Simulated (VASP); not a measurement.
Wanted: the native input for a VASP 6.6.1 run.

```yaml
Task: single point
Functional: PBE
Potentials_or_basis: VASP PAW PBE potentials, release 64 (W_sv, C, H)
Cutoff: 520 eV
k_mesh: 4 × 4 × 1
Occupations: fermi-dirac, width 0.05 eV
Spin: no spin polarisation
Dipole_correction: no
Further_INCAR_settings: LREAL = Auto; ALGO = Normal; EDIFF = 1e-06; NBANDS = 88
```

The structure of HW4C4 lies in POSCAR:

```
HW4C4
1.0
    5.7868000000      0.0000000000      0.0000000000
   -2.8934000000      5.0115160000      0.0000000000
    0.0000000000      0.0000000000     17.2472500000
W C H
8 8 2
Direct
    0.0000000000      0.0000000000      0.0579802577
   -0.0177405268     -0.0001596323      0.2240081752
    0.0000000000      0.5000000000      0.0579802577
   -0.0147024385      0.5023563728      0.2220127267
    0.5000000000      0.0000000000      0.0579802577
    0.4865743358      0.0014468676      0.2245096465
    0.5000000000      0.5000000000      0.0579802577
    0.4861849365      0.5004088583      0.2246300135
    0.3292087451      0.1671456302      0.1343922075
    0.3041794845      0.1628792565      0.2892149183
    0.3310556217      0.6686212316      0.1337375524
    0.3038276104      0.6612831327      0.2881948716
    0.8277087011      0.1680112365      0.1354008320
    0.8174598018      0.1759236127      0.2955912972
    0.8269415422      0.6682578685      0.1354293583
    0.8139759509      0.6672807190      0.2965132992
    0.8028887608      0.2286689297      0.3554978330
    0.7868425434      0.6483325604      0.3608684863
```

The input as run:

INCAR

```
  PREC = Accurate
  ENCUT = 520
  EDIFF = 1E-6
  ISMEAR = -1
  SIGMA = 0.05
  LREAL = Auto
  LASPH = T
  NELM = 80
  ALGO = Normal
  ISIF = 2
  LWAVE = F
  LCHARG = T
  GGA = PE
  LELF = T
  LVHAR = T
  NBANDS = 88
```

KPOINTS

```
regular mesh
0
Gamma
  4 4 1
```

Potentials or basis: VASP PAW PBE potentials, release 64 (W_sv, C, H).

Command:

```console
$ cat potpaw_PBE.64/W_sv/POTCAR potpaw_PBE.64/C/POTCAR potpaw_PBE.64/H/POTCAR > POTCAR
$ mpirun -np 1 vasp_std > vasp.out
```

Results of the run:

The largest force is 0.802 eV/Å. The band gap on the k mesh is zero (bands 73 and 74 overlap by 0.82 eV).

Caveat: there is no dipole correction, which matters where the two faces differ; spin-orbit coupling is left out, which moves the levels of the heavy elements.

It took 20 min on 1 thread of AMD EPYC 7R13 Processor (Zen 3), with other jobs on the host, peak memory 0.74 GiB.
